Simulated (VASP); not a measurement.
Here is a VASP 6.6.1 calculation.

Contents of POSCAR:

```
BaTiO3
1.0
    2.8956986985      1.6718324230      2.3770776848
   -2.8956986985      1.6718324230      2.3770776848
    0.0000000000     -3.3436648461      2.3770776847
Ba Ti O
1 1 3
Direct
   -0.0032057792     -0.0032057792     -0.0032057792
    0.4833346603      0.4833346603      0.4833346603
    0.5098255442      0.5098255442      0.0194200304
    0.0194200304      0.5098255442      0.5098255442
    0.5098255442      0.0194200304      0.5098255442
```

The input INCAR.step1:

```
  PREC = Accurate
  ENCUT = 1480
  ISMEAR = 0
  SIGMA = 0.01
  LREAL = False
  LASPH = True
  NELM = 120
  NBANDS = 28
  GGA = PE
  ALGO = Normal
  EDIFF = 1E-5
  LWAVE = True
  LCHARG = False
  GGA_COMPAT = False
```

Contents of INCAR.step2:

```
  PREC = Accurate
  ENCUT = 1480
  EDIFF = 1E-6
  ISMEAR = 0
  SIGMA = 0.01
  LREAL = False
  LASPH = True
  NELM = 120
  ALGO = Normal
  ISIF = 2
  LWAVE = False
  LCHARG = False
  METAGGA = R2SCAN
  LMIXTAU = True
  NBANDS = 28
  ISTART = 1
  GGA_COMPAT = False
```

The input KPOINTS:

```
Automatic mesh
0
Gamma
  6 6 6
```

Potentials or basis: VASP PAW PBE potentials, release 64 (Ba_sv, Ti_sv, O_h).

Launch:

```sh
$ cat potpaw_PBE.64/Ba_sv/POTCAR potpaw_PBE.64/Ti_sv/POTCAR potpaw_PBE.64/O_h/POTCAR > POTCAR
$ cp INCAR.step1 INCAR
$ mpirun -np 1 vasp_std > vasp.out
$ cp INCAR.step2 INCAR
$ mpirun -np 1 vasp_std > vasp.out
```

Problem. Estimate the band gap on the k mesh.

Solution. 2.68 eV (least direct gap 3.17 eV).

Problem. What does it give for the pressure?

Solution. -7.5 GPa.

Problem. What does it give for the largest force?

Solution. 0.491 eV/Å.

Stress tensor (GPa, compression positive):
```
-7.65  0.00  0.00
 0.00 -7.65  0.00
 0.00  0.00 -7.08
```

Caveat: the cell stands under tension; the PAW data sets were made with another functional, which shifts forces and pressure a little; spin-orbit coupling is left out, which moves the levels of the heavy elements. A k mesh can miss the band edges.

The r2SCAN single point behind this (5 atoms in its input) needed 18 min (wall time) on one MPI rank of Intel Xeon Platinum 8559C (Emerald Rapids). The host was shared with other jobs.
